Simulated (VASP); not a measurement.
# HfTiTe2S2 in VASP: further runs

HfTiTe2S2 is run at these levels: PBE+D3(BJ); tasks: single point.

Everything below comes from runs of VASP 6.6.1. Logs are shortened: lines on timing, memory, paths and dates and some standing lists are left out, and cuts for length are marked.

## Step 1: The cell of the first run

The cell holds a slab with vacuum, 6 atoms: a = 3.653 Å, b = 3.653 Å, c = 23.995 Å, α = 90.00°, β = 90.00°, γ = 120.00°.

## Step 2: Single point, PBE+D3(BJ)

Contents of INCAR:

```
PREC = Accurate
ENCUT = 400
EDIFF = 1E-6
ISMEAR = 0
SIGMA = 0.05
LREAL = F
LASPH = T
NELM = 120
ALGO = Normal
ISIF = 2
LWAVE = F
LCHARG = T
LDIPOL = T
IDIPOL = 3
DIPOL = 0.5 0.5 0.406
GGA = PE
IVDW = 12
LELF = T
LVHAR = T
LVACPOTAV = T
NBANDS = 32
GGA_COMPAT = F
NELMDL = -8
```

Contents of KPOINTS:

```
regular mesh
0
Gamma
  9 9 1
```

Contents of POSCAR:

```
HfTiTe2S2
1.0
    3.6527202394      0.0000000000      0.0000000000
   -1.8263601197      3.1633485202      0.0000000000
    0.0000000000      0.0000000000     23.9947258094
Ti Te Hf S
1 2 1 2
Direct
    0.0000000000      0.0000000000      0.2622203782
    0.3333333333      0.6666666667      0.3368995427
    0.3333333333      0.6666666667      0.1875412137
   -0.3333333333      0.3333333333      0.5492569111
    0.0000000000      1.0000000000      0.6099142756
    0.3333333333      0.6666666667      0.4885995467
```

Potentials or basis: VASP PAW PBE potentials, release 64 (Ti_sv, Te, Hf_pv, S).

Run with:

```
$ cat potpaw_PBE.64/Ti_sv/POTCAR potpaw_PBE.64/Te/POTCAR potpaw_PBE.64/Hf_pv/POTCAR potpaw_PBE.64/S/POTCAR > POTCAR
$ mpirun -np 1 vasp_std > vasp.out
```

OUTCAR:

```text
PREC = Accurate
   ENCUT = 400
   EDIFF = 1E-6
   ISMEAR = 0
   LREAL = F
   LASPH = T
   NELM = 120
   ISIF = 2
   GGA = PE
   IVDW = 12
   NELMDL = -8
 IVDW          = 12

 ion  position               nearest neighbor table
   1  0.000  0.000  0.262-   3 2.77   2 2.77   3 2.77   2 2.77   3 2.77   2 2.77
   2  0.333  0.667  0.337-   1 2.77   1 2.77   1 2.77   3 3.58
   3  0.333  0.667  0.188-   1 2.77   1 2.77   1 2.77   2 3.58
   4  0.667  0.333  0.549-   6 2.56   6 2.56   6 2.56   5 2.56   5 2.56   5 2.56
   5  0.000  0.000  0.610-   4 2.56   4 2.56   4 2.56
   6  0.333  0.667  0.489-   4 2.56   4 2.56   4 2.56

  LATTYP: Found a hexagonal cell.
 ALAT       =     3.6527202394
 C/A-ratio  =     6.5690017950

  Lattice vectors:

 A1 = (   3.6527202394,   0.0000000000,   0.0000000000)
 A2 = (  -1.8263601197,   3.1633485202,   0.0000000000)
 A3 = (   0.0000000000,   0.0000000000,  23.9947258094)

Analysis of symmetry for initial positions (statically):
=====================================================================
 Subroutine PRICEL returns:
 Original cell was already a primitive cell.

 Routine SETGRP: Setting up the symmetry group for a
 hexagonal supercell.

 Subroutine GETGRP returns: Found  6 space group operations
 (whereof  6 operations were pure point group operations)
 out of a pool of 24 trial point group operations.

The static configuration has the point symmetry C_3v.

Analysis of symmetry for dynamics (positions and initial velocities):
=====================================================================
 Subroutine PRICEL returns:
 Original cell was already a primitive cell.

 Routine SETGRP: Setting up the symmetry group for a
 hexagonal supercell.

 Subroutine GETGRP returns: Found  6 space group operations
 (whereof  6 operations were pure point group operations)
 out of a pool of 24 trial point group operations.

The dynamic configuration has the point symmetry C_3v.

 Subroutine INISYM returns: Found  6 space group operations
 (whereof  6 operations are pure point group operations),
 and found     1 'primitive' translations

----------------------------------------------------------------------------------------

                                     Primitive cell

  volume of cell :     277.2549

  direct lattice vectors                    reciprocal lattice vectors
     3.652720239  0.000000000  0.000000000     0.273768571  0.158060358  0.000000000
    -1.826360120  3.163348520  0.000000000     0.000000000  0.316120716  0.000000000
     0.000000000  0.000000000 23.994725809     0.000000000  0.000000000  0.041675825

  length of vectors
     3.652720239  3.652720239 23.994725809     0.316120716  0.316120716  0.041675825

  position of ions in fractional coordinates (direct lattice)
     0.000000000  0.000000000  0.262220378
     0.333333333  0.666666667  0.336899543
     0.333333333  0.666666667  0.187541214
     0.666666667  0.333333333  0.549256911
     0.000000000  0.000000000  0.609914276
     0.333333333  0.666666667  0.488599547

  ion indices of the primitive-cell ions
   primitive index   ion index
                 1           1
                 2           2
                 3           3
                 4           4
                 5           5
                 6           6

----------------------------------------------------------------------------------------

 KPOINTS: regular mesh

Automatic generation of k-mesh.
 Grid dimensions read from file:
 generate k-points for:    9    9    1

 Generating k-lattice:

  Cartesian coordinates                     Fractional coordinates (reciprocal lattice)
     0.030418730  0.017562262  0.000000000     0.111111111  0.000000000  0.000000000
     0.000000000  0.035124524  0.000000000     0.000000000  0.111111111  0.000000000
     0.000000000  0.000000000  0.041675825     0.000000000  0.000000000  1.000000000

  Length of vectors
     0.035124524  0.035124524  0.041675825

  Shift w.r.t. Gamma in fractional coordinates (k-lattice)
     0.000000000  0.000000000  0.000000000

 Subroutine IBZKPT returns following result:
 ===========================================

 Found     12 irreducible k-points:

 Following reciprocal coordinates:
            Coordinates               Weight
  0.000000  0.000000  0.000000      1.000000
  0.111111  0.000000  0.000000      6.000000
  0.222222 -0.000000  0.000000      6.000000
  0.333333 -0.000000  0.000000      6.000000
  0.444444 -0.000000  0.000000      6.000000
  0.111111  0.111111  0.000000      6.000000
  0.222222  0.111111  0.000000     12.000000
  0.333333  0.111111  0.000000     12.000000
  0.444444  0.111111  0.000000      6.000000
  0.222222  0.222222  0.000000      6.000000
  0.333333  0.222222  0.000000     12.000000
  0.333333  0.333333  0.000000      2.000000
   k-points           NKPTS =     12   k-points in BZ     NKDIM =     12   number of bands    NBANDS=     32
   number of dos      NEDOS =    301   number of ions     NIONS =      6
   total plane-waves  NPLWV =  92160
   dimension x,y,z NGX =    24 NGY =   24 NGZ =  160
   dimension x,y,z NGXF=    48 NGYF=   48 NGZF=  320
   ions per type =               1   2   1   2
   NGX,Y,Z   is equivalent  to a cutoff of  10.92, 10.92, 11.09 a.u.
   NGXF,Y,Z  is equivalent  to a cutoff of  21.85, 21.85, 22.17 a.u.
 SYSTEM =  unknown system
   PREC   = accura    normal or accurate (medium, high low for compatibility)
   ISTART =      0    job   : 0-new  1-cont  2-samecut
   ICHARG =      2    charge: 1-file 2-atom 10-const
   ISPIN  =      1    spin polarized calculation?
   LNONCOLLINEAR =      F non collinear calculations
   LSORBIT =      F    spin-orbit coupling
   LASPH  =      T    aspherical Exc in radial PAW
   ENCUT  =  400.0 eV  29.40 Ry    5.42 a.u.   5.96  5.96 39.13*2*pi/ulx,y,z
   NELM   =    120;   NELMIN=  2; NELMDL= -8     # of ELM steps
   EDIFF  = 0.1E-05   stopping-criterion for ELM
   LREAL  =      F    real-space projection
   EDIFFG = 0.1E-04   stopping-criterion for IOM
   NSW    =      0    number of steps for IOM
   IBRION =     -1    ionic relax: 0-MD 1-quasi-New 2-CG
   NFREE  =      0    steps in history (QN), initial steepest desc. (CG)
   ISIF   =      2    stress and relaxation
   ISYM   =      2    0-nonsym 1-usesym 2-fastsym
   POTIM  = 0.5000    time-step for ionic-motion
   TEBEG  =    0.0;   TEEND  =   0.0 temperature during run
   PSTRESS=    0.0 pullay stress
   NELECT =      46.0000    total number of electrons
   NUPDOWN=      -1.0000    fix difference up-down
   EMIN   =  10.00;   EMAX   =-10.00  energy-range for DOS
   EFERMI =   0.00;   METHOD = LEGACY
   ISMEAR =     0;   SIGMA  =   0.05  broadening in eV -4-tet -1-fermi 0-gaus
   EFERMI_NEDOS =   21; number of points for ismear=-14 and -15
   IALGO  =     38    algorithm
   IMIX   =      4    mixing-type and parameters
     AMIX     =   0.40;   BMIX     =  1.00
     AMIX_MAG =   1.60;   BMIX_MAG =  1.00
  volume/ion in A,a.u.               =      46.21       311.83
  Fermi-wavevector in a.u.,A,eV,Ry     =   0.899569  1.699938 11.010160  0.809224
  Thomas-Fermi vector in A             =   2.022419
   LORBIT       =      0    0 simple, 1 ext, 2 COOP (PROOUT), +10 PAW based schemes
   GGA     = PE    functional components
   LHFCALC =     F    Hartree Fock is set to
   AEXX    =    0.0000 exact exchange contribution
   IVDW    =    12    specifies the selected vdW correction
   LEPSILON=     F    determine dielectric tensor
   LRPA    =     F    only Hartree local field effects (RPA)
 non-spin polarized calculation
 Gauss-broadening in eV      SIGMA  =   0.05
  energy-cutoff  :      400.00
  volume of cell :      277.25
 maximum number of plane-waves:      5088
 NGX is ok and might be reduce to    24
   NGX = 11   NGY = 11   NGZ = 79

 dipolmoment           0.000000      0.000000     -0.002621 electrons x Angstroem

 number of electron      45.9999990 magnetization

 dipolmoment           0.000000      0.000000      0.012536 electrons x Angstroem

 Free energy of the ion-electron system (eV)
  ---------------------------------------------------
  ext. energy  EPLUGINS =         0.00000000
  ---------------------------------------------------
  free energy    TOTEN  =       -38.72379853 eV

  energy without entropy =      -38.72158140  energy(sigma->0) =      -38.72268997

 E-fermi :   0.4460     XC(G=0):  -5.6647

 val. band max:        0.2693691454   @ k =   0.1111   0.0000   0.0000
 cond. band min:       0.4677220032   @ k =   0.4444  -0.0000   0.0000
 fundamental gap:      0.1983528578
 Fermi energy:         0.4460032990

 k-point     1 :       0.0000    0.0000    0.0000
  band No.  band energies     occupation
      1     -56.5881      2.00000
      2     -32.8812      2.00000
      3     -32.8812      2.00000
      4     -32.7764      2.00000
      5     -31.2921      2.00000
      6     -31.1860      2.00000
[... 24 lines left out ...]
     31       3.5666      0.00000
     32       4.8311      0.00000

 k-point     2 :       0.1111    0.0000    0.0000
  band No.  band energies     occupation
      1     -56.5877      2.00000
      2     -32.8881      2.00000
      3     -32.8828      2.00000
      4     -32.7748      2.00000
      5     -31.2882      2.00000
      6     -31.2070      2.00000
[... 24 lines left out ...]
     31       3.5145      0.00000
     32       4.4742      0.00000
[... 313 lines left out ...]
     31       3.9170      0.00000
     32       4.7431      0.00000

 k-point    12 :       0.3333    0.3333    0.0000
  band No.  band energies     occupation
      1     -56.5832      2.00000
      2     -32.9261      2.00000
      3     -32.9174      2.00000
      4     -32.7613      2.00000
      5     -31.3080      2.00000
      6     -31.3079      2.00000
[... 24 lines left out ...]
     31       4.0445      0.00000
     32       5.0416      0.00000

------------------------ aborting loop because EDIFF is reached ----------------------------------------

 Edisp (eV)   -2.00175

 E8    (eV) :    -0.9261

  FORCE on cell =-STRESS in cart. coord.  units (eV):
  Direction    XX          YY          ZZ          XY          YZ          ZX
  --------------------------------------------------------------------------------------
  -------------------------------------------------------------------------------------
  Total      -0.93355    -0.93355    -0.48050     0.00000     0.00000     0.00000
  in kB      -5.39470    -5.39470    -2.77668     0.00000     0.00000     0.00000
  external pressure =       -4.52 kB  Pullay stress =        0.00 kB

 VOLUME and BASIS-vectors are now :
 -----------------------------------------------------------------------------
  energy-cutoff  :      400.00
  volume of cell :      277.25
      direct lattice vectors                 reciprocal lattice vectors
     3.652720239  0.000000000  0.000000000     0.273768571  0.158060358  0.000000000
    -1.826360120  3.163348520  0.000000000     0.000000000  0.316120716  0.000000000
     0.000000000  0.000000000 23.994725809     0.000000000  0.000000000  0.041675825

 POSITION                                       TOTAL-FORCE (eV/Angst)
 -----------------------------------------------------------------------------------
      0.00000      0.00000      6.29191         0.000000     -0.000000      0.079855
     -0.00000      2.10890      8.08381        -0.000000     -0.000000      0.098662
     -0.00000      2.10890      4.50000        -0.000000      0.000000     -0.166900
      1.82636      1.05445     13.17927         0.000000     -0.000000      0.008028
      0.00000      0.00000     14.63473        -0.000000      0.000000     -0.267162
     -0.00000      2.10890     11.72381         0.000000      0.000000      0.247517
 -----------------------------------------------------------------------------------
    total drift:                                0.000000     -0.000000     -0.000834

  FREE ENERGIE OF THE ION-ELECTRON SYSTEM (eV)
  ---------------------------------------------------
  free  energy   TOTEN  =       -40.7255477692 eV

  energy  without entropy=      -40.7233306396  energy(sigma->0) =      -40.72443920

 vacuum level on the upper side and lower side of the slab         5.817         5.620
```

It took 11 min on 1 thread of Intel Xeon 8259CL, shared host; peak memory 0.34 GiB.

Results:

```
Free energy                : -40.7255 eV
Largest force              : 0.267 eV/Å
Band gap on the k mesh     : zero (bands 23 and 24 overlap by 0.01 eV)
Dispersion energy per atom : -0.334 eV
```

Forces in eV/Å, atoms in the order of the input:
```
Ti   0.000  0.000  0.080
Te   0.000  0.000  0.099
Te   0.000  0.000 -0.167
Hf   0.000  0.000  0.008
S    0.000  0.000 -0.267
S    0.000  0.000  0.248
```

Caveat: spin-orbit coupling is left out, which moves the levels of the heavy elements.

## Step 3: Single point, PBE+D3(BJ) (layers slid over each other)

Contents of INCAR:

```
  PREC = Accurate
  ENCUT = 400
  EDIFF = 1E-6
  ISMEAR = 0
  SIGMA = 0.05
  LREAL = False
  LASPH = True
  NELM = 120
  ALGO = Normal
  ISIF = 2
  LWAVE = False
  LCHARG = False
  LDIPOL = True
  IDIPOL = 3
  DIPOL = 0.5 0.5 0.406
  GGA = PE
  IVDW = 12
  NBANDS = 32
  GGA_COMPAT = False
  NELMDL = -8
```

KPOINTS is that of step 2.

Changes to POSCAR since step 2:

```diff
@@ -11,4 +11,4 @@
     0.3333333333      0.6666666667      0.1875412137
-   -0.3333333333      0.3333333333      0.5492569111
-    0.0000000000      1.0000000000      0.6099142756
-    0.3333333333      0.6666666667      0.4885995467
+    0.0000000000      1.0000000000      0.5492569111
+    0.3333333333      1.6666666667      0.6099142756
+    0.6666666667      1.3333333333      0.4885995467
```

Potentials or basis: VASP PAW PBE potentials, release 64 (Ti_sv, Te, Hf_pv, S).

Run with:

```
$ cat potpaw_PBE.64/Ti_sv/POTCAR potpaw_PBE.64/Te/POTCAR potpaw_PBE.64/Hf_pv/POTCAR potpaw_PBE.64/S/POTCAR > POTCAR
$ mpirun -np 1 vasp_std > vasp.out
```

OUTCAR:

```text
PREC = Accurate
   ENCUT = 400
   EDIFF = 1E-6
   ISMEAR = 0
   LREAL = False
   LASPH = True
   NELM = 120
   ISIF = 2
   GGA = PE
   IVDW = 12
   NELMDL = -8
 IVDW          = 12

 ion  position               nearest neighbor table
   1  0.000  0.000  0.262-   3 2.77   2 2.77   3 2.77   2 2.77   3 2.77   2 2.77
   2  0.333  0.667  0.337-   1 2.77   1 2.77   1 2.77   3 3.58
   3  0.333  0.667  0.188-   1 2.77   1 2.77   1 2.77   2 3.58
   4  0.000  0.000  0.549-   6 2.56   6 2.56   6 2.56   5 2.56   5 2.56   5 2.56
   5  0.333  0.667  0.610-   4 2.56   4 2.56   4 2.56
   6  0.667  0.333  0.489-   4 2.56   4 2.56   4 2.56

[... 623 lines left out ...]
  Total      -0.92216    -0.92216    -1.00131    -0.00000    -0.00000     0.00000
  in kB      -5.32892    -5.32892    -5.78628    -0.00000    -0.00000     0.00000
  external pressure =       -5.48 kB  Pullay stress =        0.00 kB

 VOLUME and BASIS-vectors are now :
 -----------------------------------------------------------------------------
  energy-cutoff  :      400.00
  volume of cell :      277.25
      direct lattice vectors                 reciprocal lattice vectors
     3.652720239  0.000000000  0.000000000     0.273768571  0.158060358  0.000000000
    -1.826360120  3.163348520  0.000000000     0.000000000  0.316120716  0.000000000
     0.000000000  0.000000000 23.994725809     0.000000000  0.000000000  0.041675825

 POSITION                                       TOTAL-FORCE (eV/Angst)
 -----------------------------------------------------------------------------------
      0.00000      0.00000      6.29191        -0.000000     -0.000000      0.066904
     -0.00000      2.10890      8.08381        -0.000000     -0.000000      0.229065
     -0.00000      2.10890      4.50000        -0.000000     -0.000000     -0.153744
      0.00000      0.00000     13.17927         0.000000     -0.000000     -0.027036
     -0.00000      2.10890     14.63473         0.000000      0.000000     -0.256694
      1.82636      1.05445     11.72381        -0.000000      0.000000      0.141504
 -----------------------------------------------------------------------------------
    total drift:                                0.000000     -0.000000     -0.001734

  FREE ENERGIE OF THE ION-ELECTRON SYSTEM (eV)
  ---------------------------------------------------
  free  energy   TOTEN  =       -40.7676688524 eV

  energy  without entropy=      -40.7654538190  energy(sigma->0) =      -40.76656134

 vacuum level on the upper side and lower side of the slab         5.605         5.490
```

It took 8.6 min on 1 thread of Intel Xeon 8259CL, shared host; peak memory 0.34 GiB.

Results:

- Free energy: -40.7677 eV
- Largest force: 0.257 eV/Å
- Band gap on the k mesh: zero (bands 23 and 24 overlap by 0.01 eV)
- Dispersion energy per atom: -0.334 eV

Forces on the atoms (eV/Å):
```
Ti   0.000  0.000  0.067
Te   0.000  0.000  0.229
Te   0.000  0.000 -0.154
Hf   0.000  0.000 -0.027
S    0.000  0.000 -0.257
S    0.000  0.000  0.142
```

Levels at points of the mesh, in eV from the Fermi level:
| k point | band 21 | band 22 | band 23 | band 24 | band 25 | band 26 |
| --- | --- | --- | --- | --- | --- | --- |
| (0.00, 0.00, 0.00) | -0.71 | 0.03 | 0.03 | 0.75 | 0.97 | 0.97 |

Caveat: the cell differs from its parent crystal (layers slid over each other); spin-orbit coupling is left out, which moves the levels of the heavy elements.

(Part 1 of 2 ends here.)
